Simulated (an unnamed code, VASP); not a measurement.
## CuO in VASP and in the unnamed code

The input INCAR:

```
PREC = Accurate
ENCUT = 520
EDIFF = 1E-6
ISMEAR = 0
SIGMA = 0.02
LREAL = False
LASPH = True
NELM = 80
ALGO = Normal
ISIF = 2
LWAVE = False
LCHARG = True
GGA = PE
LELF = True
LVHAR = True
NBANDS = 25
```

Contents of KPOINTS:

```
Automatic mesh
0
Gamma
  10 10 5
```

The input POSCAR:

```
CuO
1.0
    2.3418500000     -1.7113000000      0.0000000000
    2.3418500000      1.7113000000      0.0000000000
   -0.8500274268      0.0000000000      5.0578693947
Cu O
2 2
Direct
    0.5000000000      0.0000000000      0.5000000000
    0.0000000000      0.5000000000      0.0000000000
    0.4184000000      0.5816000000      0.7500000000
    0.5816000000      0.4184000000      0.2500000000
```

The input input.yaml:

```yaml
crystal:
  lattice:
    - [2.34185, -1.7113, 0.0]
    - [2.34185, 1.7113, 0.0]
    - [-0.8500274268, 0.0, 5.0578693947]
  atoms:
    - { symbol: Cu, position: [0.5, 0.0, 0.5] }
    - { symbol: Cu, position: [0.0, 0.5, 0.0] }
    - { symbol: O, position: [0.4184, 0.5816, 0.75] }
    - { symbol: O, position: [0.5816, 0.4184, 0.25] }
kpoints:
  mp_grid: { grid: [10, 10, 5] }
scf:
  occupations: { method: gaussian, width: 0.02 }
hamiltonian:
  xc: pbe
  pseudopotentials: { kind: all_electron, lapw: { basis_error: 0.002 } }
output:
  forces: true
  stress: true
  eigenvalues: true
```

Alike in both runs: task single point; functional PBE; k mesh 10 × 10 × 5; occupations gaussian, width 0.02 eV; no spin polarisation.

|  | VASP | unnamed code |
| --- | --- | --- |
| version | VASP 6.6.1 | unnamed code |
| potentials or method | VASP PAW PBE potentials, release 64 (Cu, O), cutoff 520 eV | all-electron LAPW, scalar-relativistic |

The unnamed code gave:

```
gap on the k mesh at the Fermi level (eV)                     : none
pressure (GPa)                                                : 5.7
traceless stress, the component that is largest in VASP (GPa) : -1.32
rms of the force components (eV/Å)                            : 0.105
```

Task: Which values does VASP return?

Result: gap on the k mesh at the Fermi level (eV): none; pressure (GPa): 6.4; traceless stress, the component that is largest in VASP (GPa): -1.35; rms of the force components (eV/Å): 0.089.

Atom by atom the forces differ by 0.016 eV/Å (rms over components). A gap of «none» marks a metal or a gap that the smearing closes. The unnamed code ran all-electron here, and VASP with PAW potentials.

How long it took:

|  | VASP | unnamed code |
| --- | --- | --- |
| wall time | not given | 40 s |
| run on | 1 core | 2 threads |
| processor | Intel Xeon 6975P-C (Granite Rapids) | Intel Xeon at 2.7 GHz |
| launch command | `mpirun -np 1 vasp_std > vasp.out` | `dft run input.yaml --threads 2 --pin off --max-ram 6144MiB --backend cpu --events-out ev --progress --plain --runs-dir out` |

Each run was timed once on a shared host, so it is rough. A time includes anything else that the run computed. The unnamed code was a development build.
